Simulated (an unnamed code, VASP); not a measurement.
# One calculation of Sn12NO2, two programs

INCAR

```
SYSTEM = Sn12NO2
PREC     = Accurate       ! precision mode
ENCUT    = 520            ! plane-wave cutoff, eV
EDIFF    = 1E-6           ! SCF threshold, eV
ISMEAR   = -1             ! smearing method
SIGMA    = 0.05           ! smearing width, eV
LREAL    = .FALSE.        ! projectors in reciprocal space
LASPH    = .TRUE.         ! aspherical terms in the spheres
NELM     = 120            ! most SCF steps
ALGO     = Normal         ! electronic algorithm
ISIF     = 2              ! what is computed and relaxed
LWAVE    = .FALSE.        ! write WAVECAR
LCHARG   = .TRUE.         ! write CHGCAR
LDIPOL   = .TRUE.       
IDIPOL   = 3            
DIPOL    = 0.5 0.5 0.466
GGA      = PE             ! functional
LELF     = .TRUE.         ! ELF
LVHAR    = .TRUE.       
LVACPOTAV= .TRUE.       
NBANDS   = 106            ! bands
GGA_COMPAT= .FALSE.      
NELMDL   = -8
```

KPOINTS

```
Automatic mesh
0
G
  3 4 1
  0 0 0
```

Contents of POSCAR:

```
Sn12NO2
1.0
    9.1799430761      0.0000000000      0.0000000000
    0.0000000000      6.4912000000      0.0000000000
    0.0000000000      0.0000000000     24.6532715380
Sn N O
12 1 2
Direct
    0.2500000000      0.0000000000      0.3245005430
    0.7500000000      0.0000000000      0.3245005430
    0.5000000000      0.2500000000      0.3245005430
    0.0000000000      0.2500000000      0.3245005430
    0.5000000000      0.5000000000      0.4175910590
    0.0000000000      0.5000000000      0.4175910590
    0.7500000000      0.7500000000      0.4175910590
    0.2500000000      0.7500000000      0.4175910590
    0.7500000000      0.0000000000      0.5106815750
    0.2500000000      0.0000000000      0.5106815750
    0.0000000000      0.2500000000      0.5106815750
    0.5000000000      0.2500000000      0.5106815750
    0.4704467793      0.1906466326      0.6591202921
    0.5000000000      0.2500000000      0.6145217488
    0.4181749499      0.2709268277      0.6982144950
```

Contents of input.yaml:

```yaml
crystal:
  lattice:
    - [9.1799430761, 0.0, 0.0]
    - [0.0, 6.4912, 0.0]
    - [0.0, 0.0, 24.653271538]
  atoms:
    - { symbol: Sn, position: [0.25, 0.0, 0.324500543] }
    - { symbol: Sn, position: [0.75, 0.0, 0.324500543] }
    - { symbol: Sn, position: [0.5, 0.25, 0.324500543] }
    - { symbol: Sn, position: [0.0, 0.25, 0.324500543] }
    - { symbol: Sn, position: [0.5, 0.5, 0.417591059] }
    - { symbol: Sn, position: [0.0, 0.5, 0.417591059] }
    - { symbol: Sn, position: [0.75, 0.75, 0.417591059] }
    - { symbol: Sn, position: [0.25, 0.75, 0.417591059] }
    - { symbol: Sn, position: [0.75, 0.0, 0.510681575] }
    - { symbol: Sn, position: [0.25, 0.0, 0.510681575] }
    - { symbol: Sn, position: [0.0, 0.25, 0.510681575] }
    - { symbol: Sn, position: [0.5, 0.25, 0.510681575] }
    - { symbol: "N", position: [0.4704467793, 0.1906466326, 0.6591202921] }
    - { symbol: O, position: [0.5, 0.25, 0.6145217488] }
    - { symbol: O, position: [0.4181749499, 0.2709268277, 0.698214495] }
hamiltonian:
  xc: pbe
  pseudopotentials: { kind: paw }
kpoints:
  mp_grid: { grid: [3, 4, 1] }
scf:
  occupations: { method: fermi_dirac, width: 0.05 }
output:
  forces: true
  eigenvalues: true
  write_density: true
  write_potential: true
  elf: true
  volumetric_format: npy
efield:
  axis: 3
  dipole_correction: true
  ramp_width: 0.04
```

Alike in both runs: task single point; functional PBE; k mesh 3 × 4 × 1; occupations fermi-dirac, width 0.05 eV; no spin polarisation.

```csv
,VASP,unnamed code
version,VASP 6.6.1,unnamed code
potentials or method,"VASP PAW PBE potentials, release 64 (Sn_d, N, O)",unnamed-code PAW
plane-wave cutoff (eV),520,420
valence electrons in the cell,185,185
```

VASP gave:

```
gap on the k mesh at the Fermi level (eV)  : none
rms of the force components (eV/Å)         : 1.025
work function, face that differs most (eV) : 5.46
```

Question: Which values does the unnamed code return?

Answer: gap on the k mesh at the Fermi level (eV): none; rms of the force components (eV/Å): 0.882; work function, face that differs most (eV): 5.44.

Atom by atom the forces differ by 0.189 eV/Å (rms over components). A gap of «none» marks a metal or a gap that the smearing closes.

Noted on VASP's run: the standard files for N, O and F lose accuracy on very short bonds.

Time and hardware:

|  | VASP | unnamed code |
| --- | --- | --- |
| wall time | not given | 46 s |
| run on | 1 core | 4 threads |
| processor | virtual AMD Turin | Arm Neoverse V1 |
| launch command | `mpirun -np 1 vasp_std > vasp.out` | `dft run input.yaml --threads 4 --pin off --max-ram 11264MiB --backend cpu --events-out ev --progress --plain --runs-dir out` |

Each run was timed once on a shared host, so it is rough. A run may also have computed things that aren't shown. The unnamed code was a development build. These times show the scale of the cost.
